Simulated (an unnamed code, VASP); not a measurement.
One calculation of P, two programs

Contents of INCAR:

```
PREC     = Accurate       # precision mode
ENCUT    = 600            # plane-wave cutoff, eV
EDIFF    = 1E-6           # SCF threshold, eV
ISMEAR   = 0              # smearing method
SIGMA    = 0.1            # smearing width, eV
LREAL    = False          # projectors in reciprocal space
LASPH    = True           # aspherical terms in the spheres
NELM     = 60             # most SCF steps
ALGO     = Normal         # electronic algorithm
ISIF     = 3              # what is computed and relaxed
LWAVE    = False          # write WAVECAR
LCHARG   = False          # write CHGCAR
GGA      = PS             # functional
IBRION   = 2              # ionic algorithm
NSW      = 100            # ionic steps
EDIFFG   = -0.01          # ionic threshold
```

Contents of KPOINTS:

```
regular mesh
0
Gamma
  15 15 6
```

POSCAR

```
P
1.0
    3.6913802302      0.0000000000      0.0000000000
   -1.8456901151      3.1968290543      0.0000000000
    0.0000000000      0.0000000000     10.0537591635
P
4
Direct
    0.0000000000      0.0000000000      0.2500000000
    0.0000000000      0.0000000000      0.7500000000
    0.3333333333      0.6666666667      0.7500000000
    0.6666666667      0.3333333333      0.2500000000
```

Input for the unnamed code:

```yaml
crystal:
  lattice:
    - [3.6913802302, 0.0, 0.0]
    - [-1.8456901151, 3.1968290543, 0.0]
    - [0.0, 0.0, 10.0537591635]
  atoms:
    - { symbol: P, position: [0.0, 0.0, 0.25] }
    - { symbol: P, position: [0.0, 0.0, 0.75] }
    - { symbol: P, position: [0.3333333333, 0.6666666667, 0.75] }
    - { symbol: P, position: [0.6666666667, 0.3333333333, 0.25] }
basis:
  ecutwfc: 420
kpoints:
  mp_grid: { grid: [15, 15, 6] }
hamiltonian:
  xc: pbesol
scf:
  occupations: { method: gaussian, width: 0.1 }
output:
  forces: true
  stress: true
  eigenvalues: true
relax:
  adjacent_minimum: "off"
  f_tol: 0.01
  max_steps: 80
  cell: { stress_tol: 0.05 }
```

Alike in both runs: task relaxation of cell and atoms; functional PBEsol; k mesh 15 × 15 × 6; occupations gaussian, width 0.1 eV; no spin polarisation.

|  | VASP | unnamed code |
| --- | --- | --- |
| version | VASP 6.6.1 | unnamed code |
| potentials or method | VASP PAW PBE potentials, release 64 (P), cutoff 600 eV | scalar-relativistic, plane waves, PAW |
| valence electrons in the cell | 20 | 20 |

VASP gave:

| Item | Value |
| --- | --- |
| gap on the k mesh at the Fermi level, each at its own relaxed structure (eV) | none |
| relaxed volume (Å³/atom) | 16.22 |
| relaxed length of the cell vector where the two differ most in proportion (Å) | 4.807 |

Problem. What did the unnamed code give for the same quantities?

Solution. gap on the k mesh at the Fermi level, each at its own relaxed structure (eV): none; relaxed volume (Å³/atom): 16.21; relaxed length of the cell vector where the two differ most in proportion (Å): 4.804.

VASP's potentials were made for PBE, not for PBEsol. A gap of «none» marks a metal or a gap that the smearing closes.

Noted on VASP's run: the volume moved by over 15 %.
